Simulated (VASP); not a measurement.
# RuAu in VASP: settings compared, part 2 of 2

VASP 6.6.1. Earlier steps stand in the parts before.

### Step 3. Single point, PBE

INCAR reads:

```
PREC     = Accurate       # precision mode
ENCUT    = 500            # plane-wave cutoff, eV
EDIFF    = 1E-6           # SCF threshold, eV
ISMEAR   = -1             # smearing method
SIGMA    = 0.05           # smearing width, eV
LREAL    = F              # projectors in reciprocal space
LASPH    = T              # aspherical terms in the spheres
NELM     = 120            # most SCF steps
ALGO     = Normal         # electronic algorithm
ISIF     = 2              # what is computed and relaxed
LWAVE    = F              # write WAVECAR
LCHARG   = F              # write CHGCAR
GGA      = PE             # functional
NBANDS   = 20             # bands
GGA_COMPAT= F
```

KPOINTS reads:

```
Automatic mesh
0
Gamma
  7 7 7
```

POSCAR reads:

```
RuAu
1.0
    3.1648100000      0.0316481000      0.0000000000
    0.0316481000      3.1648100000      0.0000000000
    0.0000000000      0.0000000000      3.1648100000
Ru Au
1 1
Direct
    0.0000000000      0.0000000000      0.0000000000
    0.5000000000      0.5000000000      0.5000000000
```

Potentials or basis: VASP PAW PBE potentials, release 64 (Ru_pv, Au).

Command:

```bash
> cat potpaw_PBE.64/Ru_pv/POTCAR potpaw_PBE.64/Au/POTCAR > POTCAR
> mpirun -np 1 vasp_std > vasp.out
```

OUTCAR:

```text
PREC = Accurate
   ENCUT = 500
   EDIFF = 1E-6
   ISMEAR = -1
   LREAL = F
   LASPH = T
   NELM = 120
   ISIF = 2
   GGA = PE

 ion  position               nearest neighbor table
   1  0.000  0.000  0.000-   2 2.72   2 2.72   2 2.72   2 2.72   2 2.76   2 2.76   2 2.76   2 2.76

   2  0.500  0.500  0.500-   1 2.72   1 2.72   1 2.72   1 2.72   1 2.76   1 2.76   1 2.76   1 2.76

  LATTYP: Found a base centered orthorhombic cell.
 ALAT       =     4.4309600521
 B/A-ratio  =     1.0202020202
 C/A-ratio  =     0.7142492739

  Lattice vectors:

 A1 = (  -0.0316481000,  -3.1648100000,   0.0000000000)
 A2 = (   3.1648100000,   0.0316481000,   0.0000000000)
 A3 = (   0.0000000000,   0.0000000000,   3.1648100000)

Analysis of symmetry for initial positions (statically):
=====================================================================
 Subroutine PRICEL returns:
 Original cell was already a primitive cell.

 Routine SETGRP: Setting up the symmetry group for a
 base centered orthorhombic supercell.

 Subroutine GETGRP returns: Found  8 space group operations
 (whereof  8 operations were pure point group operations)
 out of a pool of  8 trial point group operations.

The static configuration has the point symmetry D_2h.

Analysis of symmetry for dynamics (positions and initial velocities):
=====================================================================
 Subroutine PRICEL returns:
 Original cell was already a primitive cell.

 Routine SETGRP: Setting up the symmetry group for a
 base centered orthorhombic supercell.

 Subroutine GETGRP returns: Found  8 space group operations
 (whereof  8 operations were pure point group operations)
 out of a pool of  8 trial point group operations.

The dynamic configuration has the point symmetry D_2h.

[... 109 lines left out ...]
   NELECT =      25.0000    total number of electrons
   NUPDOWN=      -1.0000    fix difference up-down
   EMIN   =  10.00;   EMAX   =-10.00  energy-range for DOS
   EFERMI =   0.00;   METHOD = LEGACY
   ISMEAR =    -1;   SIGMA  =   0.05  broadening in eV -4-tet -1-fermi 0-gaus
   EFERMI_NEDOS =   21; number of points for ismear=-14 and -15
   IALGO  =     38    algorithm
   IMIX   =      4    mixing-type and parameters
     AMIX     =   0.40;   BMIX     =  1.00
     AMIX_MAG =   1.60;   BMIX_MAG =  1.00
  volume/ion in A,a.u.               =      15.85       106.95
  Fermi-wavevector in a.u.,A,eV,Ry     =   1.512592  2.858384 31.129221  2.287933
  Thomas-Fermi vector in A             =   2.622495
   LORBIT       =      0    0 simple, 1 ext, 2 COOP (PROOUT), +10 PAW based schemes
   GGA     = PE    functional components
   LHFCALC =     F    Hartree Fock is set to
   AEXX    =    0.0000 exact exchange contribution
   IVDW    =     0    specifies the selected vdW correction
   LEPSILON=     F    determine dielectric tensor
   LRPA    =     F    only Hartree local field effects (RPA)
 non-spin polarized calculation
  energy-cutoff  :      500.00
  volume of cell :       31.70
 maximum number of plane-waves:       815
   NGX = 11   NGY = 11   NGZ = 11

 number of electron      24.9999993 magnetization

 Free energy of the ion-electron system (eV)
  ---------------------------------------------------
  ext. energy  EPLUGINS =         0.00000000
  ---------------------------------------------------
  free energy    TOTEN  =       -11.22493131 eV

  energy without entropy =      -11.19830047  energy(sigma->0) =      -11.21161589

 E-fermi :  10.2385     XC(G=0): -13.1719

 val. band max:       10.2374614140   @ k =   0.1429  -0.0000   0.4286
 cond. band min:      10.2395895028   @ k =   0.4286  -0.0000   0.1429
 fundamental gap:      0.0021280888
 Fermi energy:        10.2385414798

 k-point     1 :       0.0000    0.0000    0.0000
  band No.  band energies     occupation
      1     -32.1787      2.00000
      2     -32.1710      2.00000
      3     -32.1642      2.00000
      4       1.4602      2.00000
      5       3.8315      2.00000
      6       3.8350      2.00000
[... 541 lines left out ...]
     19      23.3463      0.00000
     20      24.7584      0.00000

 [... further k-points ...]

------------------------ aborting loop because EDIFF is reached ----------------------------------------

  FORCE on cell =-STRESS in cart. coord.  units (eV):
  Direction    XX          YY          ZZ          XY          YZ          ZX
  --------------------------------------------------------------------------------------
  -------------------------------------------------------------------------------------
  Total       -0.0146545     -0.0146545     -0.0083579     -0.6399064      0.0000000      0.0000000
  in kB       -0.7407699     -0.7407699     -0.4224805    -32.3465200      0.0000000      0.0000000
  external PRESSURE =      -0.6346734 kB  Pullay stress =       0.0000000 kB

 VOLUME and BASIS-vectors are now :
 -----------------------------------------------------------------------------
  energy-cutoff  :      500.00
  volume of cell :       31.70
      direct lattice vectors                 reciprocal lattice vectors
     3.164810000  0.031648100  0.000000000     0.316006335 -0.003160063  0.000000000
     0.031648100  3.164810000  0.000000000    -0.003160063  0.316006335  0.000000000
     0.000000000  0.000000000  3.164810000     0.000000000  0.000000000  0.315974735

 POSITION                                       TOTAL-FORCE (eV/Angst)
 -----------------------------------------------------------------------------------
      0.00000      0.00000      0.00000        -0.000000      0.000000      0.000000
      1.59823      1.59823      1.58241         0.000000      0.000000      0.000000
 -----------------------------------------------------------------------------------
    total drift:                                0.000000      0.000000     -0.000000

  FREE ENERGIE OF THE ION-ELECTRON SYSTEM (eV)
  ---------------------------------------------------
  free  energy   TOTEN  =       -11.2249313124 eV

  energy  without entropy=      -11.1983004742  energy(sigma->0) =      -11.21161589
```

OSZICAR:

```text
N       E                     dE             d eps       ncg     rms          rms(c)
DAV:   1     0.198062491623E+03    0.19806E+03   -0.13600E+04  2560   0.120E+03
DAV:   2    -0.833997114335E+01   -0.20640E+03   -0.20083E+03  2716   0.343E+02
DAV:   3    -0.122712357559E+02   -0.39313E+01   -0.39079E+01  3060   0.503E+01
DAV:   4    -0.122899727724E+02   -0.18737E-01   -0.18726E-01  2772   0.368E+00
DAV:   5    -0.122901638479E+02   -0.19108E-03   -0.19106E-03  2976   0.361E-01    0.134E+01
DAV:   6    -0.113233873421E+02    0.96678E+00   -0.22002E+00  2776   0.145E+01    0.777E+00
DAV:   7    -0.112791490100E+02    0.44238E-01   -0.83532E-01  2828   0.752E+00    0.318E+00
DAV:   8    -0.112294931583E+02    0.49656E-01   -0.20479E-01  2800   0.470E+00    0.244E+00
DAV:   9    -0.112250478427E+02    0.44453E-02   -0.71468E-03  2756   0.840E-01    0.256E-01
DAV:  10    -0.112249216295E+02    0.12621E-03   -0.37702E-04  2956   0.202E-01    0.399E-02
DAV:  11    -0.112249307330E+02   -0.91034E-05   -0.12603E-05  2756   0.352E-02    0.938E-03
DAV:  12    -0.112249313124E+02   -0.57946E-06   -0.14652E-06  1700   0.109E-02
   1 F= -.11224931E+02 E0= -.11211616E+02  d E =-.266308E-01
```

It took 18 s on 1 thread of Intel Xeon (Emerald Rapids), shared host; peak memory 0.16 GiB.

Results:

```
Free energy            : -11.2249 eV
Pressure               : -0.1 GPa
Band gap on the k mesh : zero (an odd number of electrons rules out a gap without spin polarisation)
```

Stress tensor (GPa, compression positive):
```
-0.07 -3.23  0.00
-3.23 -0.07  0.00
 0.00  0.00 -0.04
```

Caveat: spin-orbit coupling is left out, which moves the levels of the heavy elements.

The gap in the log of VASP goes by the Fermi energy; the results here count the filled bands.